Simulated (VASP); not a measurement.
# MnBr2 (P-3m1) in VASP: single point with LDA+U

Aim: the single point of MnBr2 with LDA+U.

Everything below comes from runs of VASP 6.6.1. Logs are shortened: lines on timing, memory, paths and dates and some standing lists are left out, and cuts for length are marked.

**1. The cell of the first run**

It takes space group P-3m1 (No. 164, trigonal). The conventional cell has a = 3.826 Å, b = 3.826 Å, c = 6.171 Å, α = 90.00°, β = 90.00°, γ = 120.00°. Within 3.5 Å of Mn (site symmetry -3m) lie 6 Br at 2.67 Å. Br (site symmetry 3m) has 3 Mn at 2.67 Å within 3.5 Å.

**2. Single point, LDA+U**

Contents of INCAR:

```
SYSTEM = MnBr2
PREC     = Accurate       ! precision mode
ENCUT    = 520            ! plane-wave cutoff, eV
EDIFF    = 1E-6           ! SCF threshold, eV
ISMEAR   = 0              ! smearing method
SIGMA    = 0.05           ! smearing width, eV
LREAL    = .False.        ! projectors in reciprocal space
LASPH    = .True.         ! aspherical terms in the spheres
NELM     = 150            ! most SCF steps
ALGO     = Normal         ! electronic algorithm
ISIF     = 2              ! what is computed and relaxed
LWAVE    = .False.        ! write WAVECAR
LCHARG   = .False.        ! write CHGCAR
LMAXMIX  = 4              ! l up to which the mixer works
LDAU     = .True.         ! DFT+U
LDAUTYPE = 2            
LDAUL    = 2 -1           ! shell
LDAUU    = 4.9 0          ! U, eV
LDAUJ    = 0 0          
LDAUPRINT= 1            
GGA      = CA             ! functional
NBANDS   = 20             ! bands
```

Contents of KPOINTS:

```
Automatic mesh
0
Gamma
  8 8 4
  0 0 0
```

Contents of POSCAR:

```
MnBr2
1.0
    3.8258920574      0.0000000000      0.0000000000
   -1.9129460287      3.3133197139      0.0000000000
    0.0000000000      0.0000000000      6.1709537350
Mn Br
1 2
Direct
    0.0000000000      0.0000000000      0.0000000000
    0.3333333333      0.6666666667      0.2434265097
    0.6666666667      0.3333333333      0.7565734903
```

Potentials or basis: VASP PAW LDA potentials, release 64 (Mn_pv, Br).

On the command line:

```sh
$ cat potpaw_LDA.64/Mn_pv/POTCAR potpaw_LDA.64/Br/POTCAR > POTCAR
$ mpirun -np 1 vasp_std > vasp.out
```

OUTCAR:

```text
SYSTEM = MnBr2
   PREC = Accurate
   ENCUT = 520
   EDIFF = 1E-6
   ISMEAR = 0
   LREAL = .False.
   LASPH = .True.
   NELM = 150
   ISIF = 2
   GGA = CA

 ion  position               nearest neighbor table
   1  0.000  0.000  0.000-   2 2.67   3 2.67   3 2.67   2 2.67   3 2.67   2 2.67
   2  0.333  0.667  0.243-   1 2.67   1 2.67   1 2.67
   3  0.667  0.333  0.757-   1 2.67   1 2.67   1 2.67

  LATTYP: Found a hexagonal cell.
 ALAT       =     3.8258920574
 C/A-ratio  =     1.6129450707

  Lattice vectors:

 A1 = (   3.8258920574,   0.0000000000,   0.0000000000)
 A2 = (  -1.9129460287,   3.3133197139,   0.0000000000)
 A3 = (   0.0000000000,   0.0000000000,   6.1709537350)

Analysis of symmetry for initial positions (statically):
=====================================================================
 Subroutine PRICEL returns:
 Original cell was already a primitive cell.

 Routine SETGRP: Setting up the symmetry group for a
 hexagonal supercell.

 Subroutine GETGRP returns: Found 12 space group operations
 (whereof 12 operations were pure point group operations)
 out of a pool of 24 trial point group operations.

The static configuration has the point symmetry D_3d.

Analysis of symmetry for dynamics (positions and initial velocities):
=====================================================================
 Subroutine PRICEL returns:
 Original cell was already a primitive cell.

 Routine SETGRP: Setting up the symmetry group for a
 hexagonal supercell.

 Subroutine GETGRP returns: Found 12 space group operations
 (whereof 12 operations were pure point group operations)
 out of a pool of 24 trial point group operations.

The dynamic configuration has the point symmetry D_3d.

 Subroutine INISYM returns: Found 12 space group operations
 (whereof 12 operations are pure point group operations),
 and found     1 'primitive' translations

----------------------------------------------------------------------------------------

                                     Primitive cell

  volume of cell :      78.2255

  direct lattice vectors                    reciprocal lattice vectors
[... 144 lines left out ...]

  0.5423  0.0000 -0.0000  0.3960  0.0000
  0.0000  0.4834  0.0000  0.0000  0.3960
 -0.0000  0.0000  0.4818 -0.0000  0.0000
  0.3960  0.0000 -0.0000  0.4834  0.0000
  0.0000  0.3960  0.0000  0.0000  0.5423

 occupancies and eigenvectors

  o =  0.1158  v = -0.6804  0.0000 -0.0000  0.7329  0.0000  0.0000  0.0000  0.0000  0.0000  0.0000      0.0000  0.0000  0.0000  0.0000  0.0000  0.0000  0.0000  0.0000  0.0000  0.0000
  o =  0.1158  v =  0.0000  0.0000  0.0000  0.0000  0.0000 -0.6804  0.0000 -0.0000  0.7329  0.0000      0.0000  0.0000  0.0000  0.0000  0.0000  0.0000  0.0000  0.0000  0.0000  0.0000
  o =  0.1158  v =  0.0000  0.7329  0.0000  0.0000 -0.6804  0.0000  0.0000  0.0000  0.0000  0.0000      0.0000  0.0000  0.0000  0.0000  0.0000  0.0000  0.0000  0.0000  0.0000  0.0000
  o =  0.1158  v =  0.0000  0.0000  0.0000  0.0000  0.0000  0.0000  0.7329  0.0000  0.0000 -0.6804      0.0000  0.0000  0.0000  0.0000  0.0000  0.0000  0.0000  0.0000  0.0000  0.0000
  o =  0.4818  v =  0.0000  0.0000 -1.0000  0.0000  0.0000  0.0000  0.0000  0.0000  0.0000  0.0000      0.0000  0.0000  0.0000  0.0000  0.0000  0.0000  0.0000  0.0000  0.0000  0.0000
  o =  0.4818  v =  0.0000  0.0000  0.0000  0.0000  0.0000  0.0000  0.0000 -1.0000  0.0000  0.0000      0.0000  0.0000  0.0000  0.0000  0.0000  0.0000  0.0000  0.0000  0.0000  0.0000
  o =  0.9099  v = -0.7329  0.0000  0.0000 -0.6804 -0.0000  0.0000  0.0000  0.0000  0.0000  0.0000      0.0000  0.0000  0.0000  0.0000  0.0000  0.0000  0.0000  0.0000  0.0000  0.0000
  o =  0.9099  v =  0.0000  0.0000  0.0000  0.0000  0.0000 -0.7329  0.0000  0.0000 -0.6804 -0.0000      0.0000  0.0000  0.0000  0.0000  0.0000  0.0000  0.0000  0.0000  0.0000  0.0000
  o =  0.9099  v =  0.0000 -0.6804 -0.0000  0.0000 -0.7329  0.0000  0.0000  0.0000  0.0000  0.0000      0.0000  0.0000  0.0000  0.0000  0.0000  0.0000  0.0000  0.0000  0.0000  0.0000
  o =  0.9099  v =  0.0000  0.0000  0.0000  0.0000  0.0000  0.0000 -0.6804 -0.0000  0.0000 -0.7329      0.0000  0.0000  0.0000  0.0000  0.0000  0.0000  0.0000  0.0000  0.0000  0.0000

 number of electron      27.0000009 magnetization

 Free energy of the ion-electron system (eV)
  ---------------------------------------------------
  ext. energy  EPLUGINS =         0.00000000
  ---------------------------------------------------
  free energy    TOTEN  =        -9.97621344 eV

  energy without entropy =       -9.96238980  energy(sigma->0) =       -9.96930162

 E-fermi :   2.2334     XC(G=0):  -9.3672

 val. band max:        2.2320981376   @ k =   0.2500   0.1250   0.0000
 cond. band min:       2.2356853758   @ k =   0.2500   0.0000   0.0000
 fundamental gap:      0.0035872382
 Fermi energy:         2.2334091472

 k-point     1 :       0.0000    0.0000    0.0000
  band No.  band energies     occupation
      1     -45.1192      2.00000
      2     -44.7885      2.00000
      3     -44.7885      2.00000
      4     -13.2292      2.00000
      5     -12.5367      2.00000
      6      -2.8527      2.00000
[... 541 lines left out ...]
     19       9.4629      0.00000
     20      10.2836      0.00000

 [... further k-points ...]

------------------------ aborting loop because EDIFF is reached ----------------------------------------

  FORCE on cell =-STRESS in cart. coord.  units (eV):
  Direction    XX          YY          ZZ          XY          YZ          ZX
  --------------------------------------------------------------------------------------
  -------------------------------------------------------------------------------------
  Total       -4.3505439     -4.3505439     -4.5005577      0.0000000      0.0000000      0.0000000
  in kB      -89.1057622    -89.1057622    -92.1782741      0.0000000      0.0000000      0.0000000
  external PRESSURE =     -90.1299328 kB  Pullay stress =       0.0000000 kB

 VOLUME and BASIS-vectors are now :
 -----------------------------------------------------------------------------
  energy-cutoff  :      520.00
  volume of cell :       78.23
      direct lattice vectors                 reciprocal lattice vectors
     3.825892057  0.000000000  0.000000000     0.261376951  0.150906053  0.000000000
    -1.912946029  3.313319714  0.000000000     0.000000000  0.301812106  0.000000000
     0.000000000  0.000000000  6.170953735     0.000000000  0.000000000  0.162049505

 POSITION                                       TOTAL-FORCE (eV/Angst)
 -----------------------------------------------------------------------------------
      0.00000      0.00000      0.00000         0.000000      0.000000      0.000000
     -0.00000      2.20888      1.50217        -0.000000     -0.000000     -1.360745
      1.91295      1.10444      4.66878         0.000000      0.000000      1.360745
 -----------------------------------------------------------------------------------
    total drift:                               -0.000000     -0.000000     -0.000000

  FREE ENERGIE OF THE ION-ELECTRON SYSTEM (eV)
  ---------------------------------------------------
  free  energy   TOTEN  =        -9.9762134385 eV

  energy  without entropy=       -9.9623898033  energy(sigma->0) =       -9.96930162
```

OSZICAR:

```text
N       E                     dE             d eps       ncg     rms          rms(c)
DAV:   1     0.208778637777E+03    0.20878E+03   -0.13976E+04  1576   0.125E+03
DAV:   2     0.880071975939E+01   -0.19998E+03   -0.19280E+03  1464   0.307E+02
DAV:   3    -0.825331960523E+01   -0.17054E+02   -0.16877E+02  1624   0.895E+01
DAV:   4    -0.859700422513E+01   -0.34368E+00   -0.34314E+00  1592   0.138E+01
DAV:   5    -0.860122901350E+01   -0.42248E-02   -0.42242E-02  1608   0.172E+00    0.991E+00
DAV:   6    -0.963982246031E+01   -0.10386E+01   -0.18404E+01  1564   0.322E+01    0.107E+01
DAV:   7    -0.902094252508E+01    0.61888E+00   -0.11276E+01  1528   0.269E+01    0.465E+00
DAV:   8    -0.969888934267E+01   -0.67795E+00   -0.98307E-01  1596   0.529E+00    0.224E+00
DAV:   9    -0.991512211700E+01   -0.21623E+00   -0.40632E-01  1556   0.321E+00    0.944E-01
DAV:  10    -0.995229998679E+01   -0.37178E-01   -0.60120E-02  1624   0.114E+00    0.654E-01
DAV:  11    -0.997441685257E+01   -0.22117E-01   -0.96028E-02  1684   0.135E+00    0.244E-01
DAV:  12    -0.997579185041E+01   -0.13750E-02   -0.64186E-03  1556   0.496E-01    0.153E-01
DAV:  13    -0.997615698197E+01   -0.36513E-03   -0.13932E-03  1664   0.182E-01    0.376E-02
DAV:  14    -0.997620888058E+01   -0.51899E-04   -0.31722E-04  1968   0.841E-02    0.122E-02
DAV:  15    -0.997621327824E+01   -0.43977E-05   -0.34343E-05  1532   0.265E-02    0.334E-03
DAV:  16    -0.997621343848E+01   -0.16025E-06   -0.14741E-06   928   0.976E-03
   1 F= -.99762134E+01 E0= -.99693016E+01  d E =-.138236E-01
```

stdout:

```text
POSCAR found type information on POSCAR MnBr
 POSCAR found :  2 types and       3 ions
 scaLAPACK will be used
 LDA part: xc-table for (Slater(with rela. corr.)+CA(PZ))
 , standard interpolation
 POSCAR, INCAR and KPOINTS ok, starting setup
 FFT: planning ... GRIDC
 FFT: planning ... GRID_SOFT
 FFT: planning ... GRID
 WAVECAR not read
 entering main loop
```

It took 88 s on 1 thread of Oxide Virtual Turin-like, shared host; peak memory 0.15 GiB.

Results:

```
Free energy            : -9.9762 eV
Pressure               : -9.0 GPa
Largest force          : 1.361 eV/Å
Band gap on the k mesh : zero (an odd number of electrons rules out a gap without spin polarisation)
```

Forces in eV/Å, atoms in the order of the input:
```
Mn   0.000  0.000  0.000
Br   0.000  0.000 -1.361
Br   0.000  0.000  1.361
```

Eigenvalues of the final occupation matrices:
| site | spin | trace | eigenvalues |
| --- | --- | --- | --- |
| site 1 d | 1 | 2.53 | 0.12 0.12 0.48 0.91 0.91 |
| site 1 d | 2 | 2.53 | 0.12 0.12 0.48 0.91 0.91 |

Caveat: the cell stands under tension; an odd number of electrons without spin polarisation forces a metal; a magnetic or distorted state may lie lower; the run has no spin polarisation; U without spin polarisation on a metal has little footing.
